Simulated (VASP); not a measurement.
WC:

```
CELL_PARAMETERS angstrom
-0.04213 2.29018 2.28430
2.30783 2.26760 -0.01955
-2.42350 4.67042 -2.33222
ATOMIC_POSITIONS crystal
W 0.96131 0.01384 0.01613
W 0.52634 0.51343 0.46841
C 0.38087 0.36464 0.90090
C 0.88148 0.85810 0.36456
```

```yaml
Program: VASP 6.6.1
Task: relaxation of cell and atoms
Functional: PBE
Potentials_or_basis: VASP PAW PBE potentials, release 64 (W_sv, C)
Cutoff: 600 eV
k_mesh: 8 × 8 × 8
Occupations: gaussian, width 0.2 eV
Spin: no spin polarisation
```

At the start: pressure 24.4 GPa; volume 12.46 Å³/atom.

Problem. How do energy, volume and symmetry change on relaxing?

Solution. Over 25 steps the energy falls by 316.1 meV/atom and the volume is 12.99 Å³/atom (+4.3 %); space group P1 (No. 1, to 0.1 Å) before, F-43m (No. 216, to 0.1 Å).

The path:
```tsv
step	energy change (eV)	largest force (eV/Å)	pressure (GPa)	volume (Å³)
1	0.0000	5.3559	24.42	49.83
2	0.7478	1.0611	-31.51	64.67
3	-0.9267	1.8429	-10.97	55.00
4	-0.9379	1.9452	-8.91	54.54
5	-0.9391	2.0099	-7.73	54.28
6	-1.2268	0.5193	3.34	51.36
7	-1.2355	0.4957	1.30	51.75
8	-1.2354	0.4818	1.53	51.70
9	-1.2463	0.3654	-1.14	52.22
10	-1.2486	0.2109	-0.43	52.07
11	-1.2530	0.1973	0.29	51.93
12	-1.2531	0.2035	0.43	51.90
13	-1.2566	0.1477	-0.08	52.02
14	-1.2571	0.2481	-0.57	52.12
15	-1.2592	0.2123	-0.31	52.07
16	-1.2604	0.1788	0.25	51.95
17	-1.2605	0.1650	0.13	51.98
18	-1.2621	0.0927	-0.01	52.01
19	-1.2625	0.1271	-0.13	52.03
20	-1.2635	0.0673	0.01	52.00
21	-1.2636	0.0756	0.09	51.98
22	-1.2640	0.0318	-0.03	52.01
23	-1.2640	0.0414	-0.07	52.01
24	-1.2641	0.0310	0.05	51.99
25	-1.2642	0.0231	0.20	51.96
```

Final structure:
```
W C
1.0
    -0.00268    2.33832    2.33741
     2.33618    2.33506   -0.00037
    -2.39694    4.72945   -2.38587
W C
2 2
Direct
  0.99887 0.99954 0.00222
  0.49878 0.49947 0.50219
  0.37605 0.37550 0.87289
  0.87631 0.87549 0.37270
```

Run time: the PBE cell relaxation behind this (4 atoms in its input) took 65 min (wall time) on one MPI rank of Intel Xeon 8259CL. The command was `mpirun -np 1 vasp_std > vasp.out`. The host was shared with other jobs, which can slow a run.
